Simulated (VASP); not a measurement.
A run of VASP 6.6.1 is set up as follows.

Contents of POSCAR:

```
SiC
1.0
    0.0000000000      2.1783055681      2.1783055681
    2.1783055681      0.0000000000      2.1783055681
    2.1783055681      2.1783055681      0.0000000000
Si C
1 1
Direct
    0.0000000000      0.0000000000      0.0000000000
    0.2500000000      0.2500000000      0.2500000000
```

Contents of INCAR.step1:

```
PREC     = Accurate       # precision mode
ENCUT    = 660            # plane-wave cutoff, eV
ISMEAR   = 0              # smearing method
SIGMA    = 0.02           # smearing width, eV
LREAL    = F              # projectors in reciprocal space
LASPH    = T              # aspherical terms in the spheres
NELM     = 120            # most SCF steps
NBANDS   = 11             # bands
GGA      = PE             # functional
ALGO     = Normal         # electronic algorithm
EDIFF    = 1E-5           # SCF threshold, eV
LWAVE    = T              # write WAVECAR
LCHARG   = F              # write CHGCAR
GGA_COMPAT= F
```

The input INCAR.step2:

```
PREC     = Accurate       # precision mode
ENCUT    = 660            # plane-wave cutoff, eV
EDIFF    = 1E-6           # SCF threshold, eV
ISMEAR   = 0              # smearing method
SIGMA    = 0.02           # smearing width, eV
LREAL    = F              # projectors in reciprocal space
LASPH    = T              # aspherical terms in the spheres
NELM     = 120            # most SCF steps
ALGO     = Normal         # electronic algorithm
ISIF     = 2              # what is computed and relaxed
LWAVE    = F              # write WAVECAR
LCHARG   = F              # write CHGCAR
METAGGA  = R2SCAN         # meta-GGA
LMIXTAU  = T            
NBANDS   = 11             # bands
ISTART   = 1            
GGA_COMPAT= F
```

KPOINTS

```
regular mesh
0
Gamma
  10 10 10
```

Potentials or basis: VASP PAW PBE potentials, release 64 (Si, C).

Run with:

```console
$ cat potpaw_PBE.64/Si/POTCAR potpaw_PBE.64/C/POTCAR > POTCAR
$ cp INCAR.step1 INCAR
$ mpirun -np 1 vasp_std > vasp.out
$ cp INCAR.step2 INCAR
$ mpirun -np 1 vasp_std > vasp.out
```

(1) What does it give for the band gap on the k mesh?

(2) Predict the pressure.

Answers

(1) 1.73 eV (least direct gap 5.06 eV).

(2) -0.4 GPa.

Caveat: the PAW data sets were made with another functional, which shifts forces and pressure a little.

Cost: the r2SCAN single point behind this (2 atoms in its input) needed 55 s of wall time on one MPI rank of Intel Xeon 8481C. The host was shared with other jobs, which can slow a run.
